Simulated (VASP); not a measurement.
## Ti2NbB3: single point with PBE

Crystal: Ti2NbB3.

```
Ti Nb B
1.0
     3.22593    0.00000    0.00000
    -1.61297    2.79374    0.00000
     0.00000    0.00000    7.88080
Ti Nb B
2 1 3
Direct
  0.66667 0.33333 0.66387
  0.33333 0.66667 0.33613
  0.00000 0.00000 0.00000
  0.66667 0.33333 0.17001
  0.33333 0.66667 0.82999
  0.00000 0.00000 0.50000
```

The cell was generated, and may not be a known phase.

| Quantity | Value |
| --- | --- |
| Program | VASP 6.6.1 |
| Task | single point |
| Functional | PBE |
| Potentials or basis | VASP PAW PBE potentials, release 64 (Ti_sv, Nb_sv, B) |
| Cutoff | 520 eV |
| k mesh | 12 × 12 × 6 |
| Occupations | gaussian, width 0.1 eV |
| Spin | no spin polarisation |
| Dipole correction | no |
| Further INCAR settings | ALGO = Normal; EDIFF = 1e-07; NBANDS = 32 |

| Quantity | Value |
| --- | --- |
| Pressure | -0.1 GPa |
| Largest force | 0.012 eV/Å |
| Band gap on the k mesh | zero (bands 23 and 24 overlap by 1.53 eV) |

Forces in eV/Å, atoms in the order of the input:
```
Ti   0.000  0.000  0.008
Ti   0.000  0.000 -0.008
Nb   0.000  0.000  0.000
B    0.000  0.000 -0.012
B    0.000  0.000  0.012
B    0.000  0.000  0.000
```

Levels at points of the mesh, in eV from the Fermi level:
| k point | band 19 | band 20 | band 21 | band 22 | band 23 | band 24 | band 25 | band 26 | band 27 | band 28 |
| --- | --- | --- | --- | --- | --- | --- | --- | --- | --- | --- |
| (0.00, 0.00, 0.00) | -1.54 | -0.68 | -0.68 | 0.99 | 0.99 | 1.12 | 2.08 | 2.08 | 2.66 | 2.66 |
| (0.50, 0.00, 0.00) | -1.82 | -1.48 | -1.12 | -1.08 | -0.67 | 1.97 | 1.98 | 2.84 | 2.96 | 3.08 |
| (0.00, 0.00, 0.50) | -0.47 | 0.17 | 0.17 | 0.22 | 0.61 | 0.61 | 1.49 | 1.49 | 1.86 | 1.86 |
| (0.50, 0.00, 0.50) | -2.05 | -1.68 | -1.22 | -1.04 | 0.26 | 0.52 | 1.97 | 2.06 | 3.33 | 3.36 |

Wall time 110 s on 1 thread of Intel(R) Xeon(R) 6975P-C (Granite Rapids), with other jobs on the host, peak memory 0.33 GiB.
